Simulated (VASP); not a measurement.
# MoSe (F-43m) in VASP: relaxation of cell and atoms with PBE+U

Aim: the relaxation of cell and atoms of MoSe with PBE+U.

Everything below comes from runs of VASP 6.6.1. Logs are shortened: lines on timing, memory, paths and dates and some standing lists are left out, and cuts for length are marked.

### 1 The cell of the first run

It takes space group F-43m (No. 216, cubic). Conventional cell: a = 6.247 Å, b = 6.247 Å, c = 6.247 Å, α = 90.00°, β = 90.00°, γ = 90.00°. Mo (site symmetry -43m) has 4 Se at 2.70 Å within 3.6 Å. Within 3.6 Å of Se (site symmetry -43m) lie 4 Mo at 2.70 Å.

### 2 Relaxation of cell and atoms, PBE+U, collinear spin

Contents of INCAR:

```
SYSTEM = MoSe
  ALGO = Normal
  EDIFF = 1E-6
  EDIFFG = -0.01
  ENCUT = 600
  GGA = PE
  IBRION = 2
  ISIF = 3
  ISMEAR = 0
  ISPIN = 2
  LASPH = .TRUE.
  LCHARG = .FALSE.
  LDAU = .TRUE.
  LDAUJ = 0 0
  LDAUL = 2 -1
  LDAUPRINT = 1
  LDAUTYPE = 2
  LDAUU = 4.38 0
  LMAXMIX = 4
  LORBIT = 11
  LREAL = .FALSE.
  LWAVE = .FALSE.
  MAGMOM = 2 0
  NELM = 150
  NSW = 80
  PREC = Accurate
  SIGMA = 0.1
```

Contents of KPOINTS:

```
k-points
0
G
  12 12 12
  0 0 0
```

Contents of POSCAR:

```
MoSe
1.0
    0.0000000000      3.1234514948      3.1234514948
    3.1234514948      0.0000000000      3.1234514948
    3.1234514948      3.1234514948      0.0000000000
Mo Se
1 1
Direct
    0.0000000000      0.0000000000      0.0000000000
    0.2500000000      0.2500000000      0.2500000000
```

Potentials or basis: VASP PAW PBE potentials, release 64 (Mo_sv, Se).

Command:

```bash
$ cat potpaw_PBE.64/Mo_sv/POTCAR potpaw_PBE.64/Se/POTCAR > POTCAR
$ mpirun -np 1 vasp_std > vasp.out
```

OUTCAR:

```text
SYSTEM = MoSe
   EDIFF = 1E-6
   EDIFFG = -0.01
   ENCUT = 600
   GGA = PE
   IBRION = 2
   ISIF = 3
   ISMEAR = 0
   ISPIN = 2
   LASPH = .TRUE.
   LORBIT = 11
   LREAL = .FALSE.
   NELM = 150
   NSW = 80
   PREC = Accurate

 ion  position               nearest neighbor table
   1  0.000  0.000  0.000-   2 2.70   2 2.70   2 2.70   2 2.70
   2  0.250  0.250  0.250-   1 2.70   1 2.70   1 2.70   1 2.70

  LATTYP: Found a face centered cubic cell.
 ALAT       =     6.2469029896

  Lattice vectors:

 A1 = (   0.0000000000,   3.1234514948,   3.1234514948)
 A2 = (   3.1234514948,   0.0000000000,   3.1234514948)
 A3 = (   3.1234514948,   3.1234514948,   0.0000000000)

Analysis of symmetry for initial positions (statically):
=====================================================================
 Subroutine PRICEL returns:
 Original cell was already a primitive cell.

 Routine SETGRP: Setting up the symmetry group for a
 face centered cubic supercell.

 Subroutine GETGRP returns: Found 24 space group operations
 (whereof 24 operations were pure point group operations)
 out of a pool of 48 trial point group operations.

The static configuration has the point symmetry T_d .

Analysis of symmetry for dynamics (positions and initial velocities):
=====================================================================
 Subroutine PRICEL returns:
 Original cell was already a primitive cell.

 Routine SETGRP: Setting up the symmetry group for a
 face centered cubic supercell.

 Subroutine GETGRP returns: Found 24 space group operations
 (whereof 24 operations were pure point group operations)
 out of a pool of 48 trial point group operations.

The dynamic configuration has the point symmetry T_d .

Analysis of structural, dynamic, and magnetic symmetry:
=====================================================================
 Subroutine PRICEL returns:
 Original cell was already a primitive cell.

 Routine SETGRP: Setting up the symmetry group for a
 face centered cubic supercell.

 Subroutine GETGRP returns: Found 24 space group operations
 (whereof 24 operations were pure point group operations)
 out of a pool of 48 trial point group operations.

The overall configuration has the point symmetry T_d .

 Subroutine INISYM returns: Found 24 space group operations
 (whereof 24 operations are pure point group operations),
 and found     1 'primitive' translations

----------------------------------------------------------------------------------------

                                     Primitive cell

  volume of cell :      60.9445

  direct lattice vectors                    reciprocal lattice vectors
     0.000000000  3.123451495  3.123451495    -0.160079323  0.160079323  0.160079323
     3.123451495  0.000000000  3.123451495     0.160079323 -0.160079323  0.160079323
     3.123451495  3.123451495  0.000000000     0.160079323  0.160079323 -0.160079323

  length of vectors
     4.417227465  4.417227465  4.417227465     0.277265520  0.277265520  0.277265520

  position of ions in fractional coordinates (direct lattice)
     0.000000000  0.000000000  0.000000000
     0.250000000  0.250000000  0.250000000

  ion indices of the primitive-cell ions
   primitive index   ion index
                 1           1
                 2           2

----------------------------------------------------------------------------------------

 KPOINTS: k-points

Automatic generation of k-mesh.
 Grid dimensions read from file:
 generate k-points for:   12   12   12

 Generating k-lattice:

  Cartesian coordinates                     Fractional coordinates (reciprocal lattice)
    -0.013339944  0.013339944  0.013339944     0.083333333  0.000000000  0.000000000
     0.013339944 -0.013339944  0.013339944     0.000000000  0.083333333  0.000000000
     0.013339944  0.013339944 -0.013339944     0.000000000  0.000000000  0.083333333

  Length of vectors
     0.023105460  0.023105460  0.023105460

  Shift w.r.t. Gamma in fractional coordinates (k-lattice)
     0.000000000  0.000000000  0.000000000

 Subroutine IBZKPT returns following result:
 ===========================================

 Found     72 irreducible k-points:

 Following reciprocal coordinates:
            Coordinates               Weight
  0.000000  0.000000  0.000000      1.000000
  0.083333  0.000000  0.000000      8.000000
  0.166667  0.000000  0.000000      8.000000
  0.250000  0.000000  0.000000      8.000000
  0.333333  0.000000  0.000000      8.000000
  0.416667  0.000000  0.000000      8.000000
[... 16 lines left out ...]
  0.500000  0.166667  0.000000     24.000000
 -0.416667  0.166667  0.000000     24.000000
 [... further k-points ...]
   k-points           NKPTS =     72   k-points in BZ     NKDIM =     72   number of bands    NBANDS=     15
   number of dos      NEDOS =    301   number of ions     NIONS =      2
   total plane-waves  NPLWV =  46656
   dimension x,y,z NGX =    36 NGY =   36 NGZ =   36
   dimension x,y,z NGXF=    72 NGYF=   72 NGZF=   72
   ions per type =               1   1
   NGX,Y,Z   is equivalent  to a cutoff of  13.55, 13.55, 13.55 a.u.
   NGXF,Y,Z  is equivalent  to a cutoff of  27.10, 27.10, 27.10 a.u.
 SYSTEM =  MoSe
   PREC   = accura    normal or accurate (medium, high low for compatibility)
   ISTART =      0    job   : 0-new  1-cont  2-samecut
   ICHARG =      2    charge: 1-file 2-atom 10-const
   ISPIN  =      2    spin polarized calculation?
   LNONCOLLINEAR =      F non collinear calculations
   LSORBIT =      F    spin-orbit coupling
   LASPH  =      T    aspherical Exc in radial PAW
   ENCUT  =  600.0 eV  44.10 Ry    6.64 a.u.   8.82  8.82  8.82*2*pi/ulx,y,z
   NELM   =    150;   NELMIN=  2; NELMDL= -5     # of ELM steps
   EDIFF  = 0.1E-05   stopping-criterion for ELM
   LREAL  =      F    real-space projection
   EDIFFG = -.1E-01   stopping-criterion for IOM
   NSW    =     80    number of steps for IOM
   IBRION =      2    ionic relax: 0-MD 1-quasi-New 2-CG
   NFREE  =      1    steps in history (QN), initial steepest desc. (CG)
   ISIF   =      3    stress and relaxation
   ISYM   =      2    0-nonsym 1-usesym 2-fastsym
   POTIM  = 0.5000    time-step for ionic-motion
   TEBEG  =    0.0;   TEEND  =   0.0 temperature during run
   PSTRESS=    0.0 pullay stress
   NELECT =      20.0000    total number of electrons
   NUPDOWN=      -1.0000    fix difference up-down
   EMIN   =  10.00;   EMAX   =-10.00  energy-range for DOS
   EFERMI =   0.00;   METHOD = LEGACY
   ISMEAR =     0;   SIGMA  =   0.10  broadening in eV -4-tet -1-fermi 0-gaus
   EFERMI_NEDOS =   21; number of points for ismear=-14 and -15
   IALGO  =     38    algorithm
   IMIX   =      4    mixing-type and parameters
     AMIX     =   0.40;   BMIX     =  1.00
     AMIX_MAG =   1.60;   BMIX_MAG =  1.00
  volume/ion in A,a.u.               =      30.47       205.64
  Fermi-wavevector in a.u.,A,eV,Ry     =   1.129207  2.133891 17.348891  1.275107
  Thomas-Fermi vector in A             =   2.265899
   LORBIT       =     11    0 simple, 1 ext, 2 COOP (PROOUT), +10 PAW based schemes
 LDA+U is selected, type is set to LDAUTYPE =  2
   angular momentum for each species LDAUL =     2   -1
   U (eV)           for each species LDAUU =   4.4  0.0
   J (eV)           for each species LDAUJ =   0.0  0.0
   GGA     = PE    functional components
   LHFCALC =     F    Hartree Fock is set to
   AEXX    =    0.0000 exact exchange contribution
   IVDW    =     0    specifies the selected vdW correction
   LEPSILON=     F    determine dielectric tensor
   LRPA    =     F    only Hartree local field effects (RPA)
 conjugate gradient relaxation of ions
 spin polarized calculation
 Gauss-broadening in eV      SIGMA  =   0.10
  energy-cutoff  :      600.00
  volume of cell :       60.94
 maximum number of plane-waves:      2085
   NGX = 17   NGY = 17   NGZ = 17

--------------------------------------- Ionic step        1  -------------------------------------------

 number of electron      20.0000000 magnetization       4.0000601

 Free energy of the ion-electron system (eV)
  ---------------------------------------------------
  ext. energy  EPLUGINS =         0.00000000
  ---------------------------------------------------
  free energy    TOTEN  =        -9.89488009 eV

  energy without entropy =       -9.88926126  energy(sigma->0) =       -9.89207067

------------------------ aborting loop because EDIFF is reached ----------------------------------------

  FORCE on cell =-STRESS in cart. coord.  units (eV):
  Direction    XX          YY          ZZ          XY          YZ          ZX
  --------------------------------------------------------------------------------------
  -------------------------------------------------------------------------------------
  Total       -0.3562430     -0.3562430     -0.3562430      0.0000000      0.0000000      0.0000000
  in kB       -9.3653202     -9.3653202     -9.3653202      0.0000000      0.0000000      0.0000000
  external PRESSURE =      -9.3653202 kB  Pullay stress =       0.0000000 kB
[... 53 lines left out ...]
  FREE ENERGIE OF THE ION-ELECTRON SYSTEM (eV)
  ---------------------------------------------------
  free  energy   TOTEN  =        -9.8980549332 eV

  energy  without entropy=       -9.8927337547  energy(sigma->0) =       -9.89539434

atom =   1  type =  1  l = 2

 onsite density matrix

spin component  1

  0.7001  0.0000  0.0000  0.0000  0.0000
  0.0000  0.7001  0.0000 -0.0000  0.0000
  0.0000  0.0000  0.8232  0.0000  0.0000
  0.0000 -0.0000  0.0000  0.7001  0.0000
  0.0000  0.0000  0.0000  0.0000  0.8232

spin component  2

  0.0593 -0.0000 -0.0000 -0.0000 -0.0000
 -0.0000  0.0593 -0.0000  0.0000  0.0000
 -0.0000 -0.0000  0.0161 -0.0000  0.0000
 -0.0000  0.0000 -0.0000  0.0593 -0.0000
 -0.0000  0.0000  0.0000 -0.0000  0.0161

 occupancies and eigenvectors

  o =  0.0161  v =  0.0000  0.0000  0.0000  0.0000  0.0000  0.0000 -0.0000 -0.0547  0.0000  0.9985      0.0000  0.0000  0.0000  0.0000  0.0000  0.0000  0.0000  0.0000  0.0000  0.0000
  o =  0.0161  v =  0.0000  0.0000  0.0000  0.0000  0.0000 -0.0000 -0.0000 -0.9985  0.0000 -0.0547      0.0000  0.0000  0.0000  0.0000  0.0000  0.0000  0.0000  0.0000  0.0000  0.0000
  o =  0.0593  v =  0.0000  0.0000  0.0000  0.0000  0.0000  0.9999  0.0110 -0.0000  0.0047 -0.0000      0.0000  0.0000  0.0000  0.0000  0.0000  0.0000  0.0000  0.0000  0.0000  0.0000
  o =  0.0593  v =  0.0000  0.0000  0.0000  0.0000  0.0000  0.0108 -0.9996  0.0000  0.0249 -0.0000      0.0000  0.0000  0.0000  0.0000  0.0000  0.0000  0.0000  0.0000  0.0000  0.0000
  o =  0.0593  v =  0.0000  0.0000  0.0000  0.0000  0.0000  0.0050 -0.0249 -0.0000 -0.9997  0.0000      0.0000  0.0000  0.0000  0.0000  0.0000  0.0000  0.0000  0.0000  0.0000  0.0000
  o =  0.7001  v =  0.0000  0.9876  0.0000 -0.1573  0.0000  0.0000  0.0000  0.0000  0.0000  0.0000      0.0000  0.0000  0.0000  0.0000  0.0000  0.0000  0.0000  0.0000  0.0000  0.0000
  o =  0.7001  v =  1.0000  0.0000  0.0000  0.0000  0.0000  0.0000  0.0000  0.0000  0.0000  0.0000      0.0000  0.0000  0.0000  0.0000  0.0000  0.0000  0.0000  0.0000  0.0000  0.0000
  o =  0.7001  v =  0.0000  0.1573  0.0000  0.9876  0.0000  0.0000  0.0000  0.0000  0.0000  0.0000      0.0000  0.0000  0.0000  0.0000  0.0000  0.0000  0.0000  0.0000  0.0000  0.0000
  o =  0.8232  v =  0.0000  0.0000  0.9955 -0.0000 -0.0946  0.0000  0.0000  0.0000  0.0000  0.0000      0.0000  0.0000  0.0000  0.0000  0.0000  0.0000  0.0000  0.0000  0.0000  0.0000
  o =  0.8232  v =  0.0000  0.0000 -0.0946  0.0000 -0.9955  0.0000  0.0000  0.0000  0.0000  0.0000      0.0000  0.0000  0.0000  0.0000  0.0000  0.0000  0.0000  0.0000  0.0000  0.0000

--------------------------------------- Ionic step        3  -------------------------------------------

 number of electron      19.9999999 magnetization       4.0000000

 Free energy of the ion-electron system (eV)
  ---------------------------------------------------
  ext. energy  EPLUGINS =         0.00000000
  ---------------------------------------------------
  free energy    TOTEN  =        -9.89841995 eV

  energy without entropy =       -9.89302608  energy(sigma->0) =       -9.89572301

 E-fermi :   4.0637     XC(G=0):  -8.8238

 val. band max:        4.0368295876   @ k =   0.4167   0.3333   0.0833
 cond. band min:       4.0665871003   @ k =   0.0000   0.0000   0.0000
 fundamental gap:      0.0297575127
 Fermi energy:         4.0636711128

 spin component 1

 k-point     1 :       0.0000    0.0000    0.0000
  band No.  band energies     occupation
      1     -57.6885      1.00000
      2     -31.9257      1.00000
      3     -31.9257      1.00000
      4     -31.9257      1.00000
      5      -9.5227      1.00000
      6      -0.5695      1.00000
      7      -0.5695      1.00000
      8      -0.5695      1.00000
      9       1.4055      1.00000
     10       1.4055      1.00000
     11       4.0666      0.48355
     12       5.8394      0.00000
     13       5.8394      0.00000
     14       5.8394      0.00000
     15      10.0182      0.00000
[... 879 lines left out ...]
  FREE ENERGIE OF THE ION-ELECTRON SYSTEM (eV)
  ---------------------------------------------------
  free  energy   TOTEN  =        -9.8984199507 eV

  energy  without entropy=       -9.8930260773  energy(sigma->0) =       -9.89572301

 reached required accuracy - stopping structural energy minimisation

 total charge

# of ion       s       p       d       tot
------------------------------------------
    1        2.215   6.062   3.920  12.197
    2        1.444   2.380   0.037   3.861
--------------------------------------------------
tot          3.660   8.442   3.957  16.058

 magnetization (x)

# of ion       s       p       d       tot
------------------------------------------
    1        0.064   0.039   3.509   3.612
    2       -0.001  -0.231   0.033  -0.199
--------------------------------------------------
tot          0.063  -0.192   3.542   3.413
```

Wall time 2.9 min (1 thread of Intel Xeon 6975P-C (Granite Rapids), shared host); peak memory 0.34 GiB.

Results:

```yaml
Free_energy: -9.8984 eV
Relaxed_volume: 29.88 Å³/atom
Relaxed_cell: a = 4.388 Å, b = 4.388 Å, c = 4.388 Å, α = 60.00°, β = 60.00°, γ = 60.00°
Space_group_after_relaxing_to_0.1_Å: F-43m (No. 216)
Energy_gained_by_relaxing: 1.8 meV/atom
Ionic_steps: 3
Pressure_after_relaxing: 0.0 GPa
Band_gap_on_the_k_mesh: zero (filled and empty bands overlap)
Net_moment: 4.00 μB per cell
Site_moments: Mo +3.61; Se -0.20 μB
Valence_electrons_inside_the_program's_atomic_spheres: Mo 12.20; Se 3.86
```

Step by step:
```csv
step,energy change (eV),largest force (eV/Å),pressure (GPa),volume (Å³)
1,0.0000,0.0000,-0.94,60.94
2,-0.0032,0.0000,0.32,59.39
3,-0.0035,0.0000,-0.01,59.76
```

Final structure:
```
CELL_PARAMETERS angstrom
0.00000 3.10303 3.10303
3.10303 0.00000 3.10303
3.10303 3.10303 0.00000
ATOMIC_POSITIONS crystal
Mo 0.00000 0.00000 0.00000
Se 0.25000 0.25000 0.25000
```

Levels at points of the mesh, in eV from the Fermi level:
Spin up:
| k point | band 8 | band 9 | band 10 | band 11 | band 12 | band 13 | band 14 | band 15 |
| --- | --- | --- | --- | --- | --- | --- | --- | --- |
| (0.00, 0.00, 0.00) | -4.63 | -2.66 | -2.66 | 0.00 | 1.78 | 1.78 | 1.78 | 5.95 |
| (0.50, 0.00, 0.00) | -4.39 | -2.39 | -2.39 | -1.77 | 0.43 | 0.43 | 2.46 | 6.04 |
| (0.50, 0.50, 0.00) | -3.71 | -2.32 | -2.31 | -1.91 | -0.96 | -0.96 | 3.42 | 5.00 |
Spin down:
```
           k point  band 4  band 5  band 6  band 7  band 8  band 9  band 10  band 11  band 12  band 13
(0.00, 0.00, 0.00)  -33.43  -13.68   -3.17   -3.17   -3.17    1.15     2.76     2.76     5.11     5.11
(0.50, 0.00, 0.00)  -33.43  -13.34   -4.43   -3.06   -3.06    2.42     2.92     2.92     3.73     3.81
(0.50, 0.50, 0.00)  -33.43  -13.22   -4.50   -3.06   -3.06    1.00     2.28     3.36     3.36     3.63
```

Eigenvalues of the final occupation matrices:
```tsv
site	spin	trace	eigenvalues
site 1 d	1	3.75	0.70 0.70 0.70 0.82 0.82
site 1 d	2	0.21	0.02 0.02 0.06 0.06 0.06
```

The gap in the log of VASP goes by the Fermi energy; the results here count the filled bands.